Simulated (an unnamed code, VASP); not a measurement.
# Two plane-wave programs on Si

INCAR

```
PREC     = Accurate       # precision mode
ENCUT    = 520            # plane-wave cutoff, eV
EDIFF    = 1E-6           # SCF threshold, eV
ISMEAR   = -1             # smearing method
SIGMA    = 0.1            # smearing width, eV
LREAL    = F              # projectors in reciprocal space
LASPH    = T              # aspherical terms in the spheres
NELM     = 60             # most SCF steps
ALGO     = Normal         # electronic algorithm
ISIF     = 2              # what is computed and relaxed
LWAVE    = F              # write WAVECAR
LCHARG   = F              # write CHGCAR
NBANDS   = 11             # bands
```

Contents of KPOINTS:

```
regular mesh
0
Gamma
  15 15 8
```

File POSCAR:

```
Si
1.0
    2.7682696319      0.0000000000      0.0000000000
   -1.3841348160      2.3973918258      0.0000000000
    0.0000000000      0.0000000000      4.6695404568
Si
2
Direct
    0.3333333333      0.6666666667      0.2500000000
    0.6666666667      0.3333333333      0.7500000000
```

Input for the unnamed code:

```yaml
crystal:
  lattice:
    - [2.7682696319, 0.0, 0.0]
    - [-1.384134816, 2.3973918258, 0.0]
    - [0.0, 0.0, 4.6695404568]
  atoms:
    - { symbol: Si, position: [0.3333333333, 0.6666666667, 0.25] }
    - { symbol: Si, position: [0.6666666667, 0.3333333333, 0.75] }
hamiltonian:
  xc: lda
  pseudopotentials:
    kind: paw
    paw:
      Si: "pseudopotentials/Si.paw"
basis:
  ecutwfc: 420
  fft_grid_basis: typed
kpoints:
  mp_grid: { grid: [15, 15, 8], shift: [0, 0, 0] }
magnetization:
  spin_polarized: false
scf:
  occupations: { method: fermi_dirac, width: 0.1 }
  lower_state_search: "off"
output:
  stress: true
```

Alike in both runs: task single point; functional LDA; k mesh 15 × 15 × 8; occupations fermi-dirac, width 0.1 eV; no spin polarisation.

|  | VASP | unnamed code |
| --- | --- | --- |
| version | VASP 6.6.1 | unnamed code |
| potentials or method | VASP PAW LDA potentials, release 64 (Si), cutoff 520 eV | plane waves (420 eV) with PAW, scalar-relativistic |
| valence electrons in the cell | 8 | 8 |

The unnamed code gave:

- pressure (GPa): -8.5
- traceless stress, the component that is largest in VASP (GPa): 1.03

Estimate VASP's values.

pressure (GPa): -8.5; traceless stress, the component that is largest in VASP (GPa): 1.04.

LDA's correlation is that of Perdew and Zunger in VASP and of Perdew and Wang (1992) in the unnamed code.
